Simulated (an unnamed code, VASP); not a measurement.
## NiO: VASP beside the unnamed code

```
Ni O
1.0
     0.00000    2.09972    2.09972
     2.09972    0.00000    2.09972
     2.09972    2.09972    0.00000
Ni O
1 1
Cartesian
  0.0000 0.0000 0.0000
  2.0997 2.0997 2.0997
```

Alike in both runs: task single point; functional r2SCAN; dispersion D3(BJ); k mesh 11 × 11 × 11; occupations fermi-dirac, width 0.05 eV; collinear spin.

|  | VASP | unnamed code |
| --- | --- | --- |
| version | VASP 6.6.1 | unnamed code |
| potentials or method | VASP PAW PBE potentials, release 64 (Ni_sv_GW, O) | unnamed-code PAW |
| plane-wave cutoff (eV) | 770 | 500 |
| valence electrons in the cell | 24 | 24 |

VASP gave:

* gap on the k mesh at the Fermi level (eV): 0.91
* least direct gap on the mesh (eV): 1.83
* pressure (GPa): -3.6
* net moment per atom (μB): 1.00
* size of the moment on the site where the two differ most (μB): 1.70

Question: Estimate the unnamed code's values.

Answer: gap on the k mesh at the Fermi level (eV): 0.89; least direct gap on the mesh (eV): 1.80; pressure (GPa): -3.4; net moment per atom (μB): 1.00; size of the moment on the site where the two differ most (μB): 1.67.

VASP's potentials were made for PBE, not for r2SCAN. Site moments also hang on the region over which each program counts them.

Noted on the unnamed code's run: the magnetic or orbital state may not be the lowest; odd divisions of the mesh miss points on the zone boundary, where band edges often lie, so the gap on the mesh can be too wide.

Run times:

- unnamed code: 5.5 s of wall time on 2 threads of an Arm Neoverse V1, started by `dft run input.yaml --threads 2 --pin off --max-ram 5120MiB --backend cpu --events-out ev --progress --plain --runs-dir out`.

Each run was timed once on a shared host, so it is rough. A run may also have computed things that aren't shown. The unnamed code was a development build.
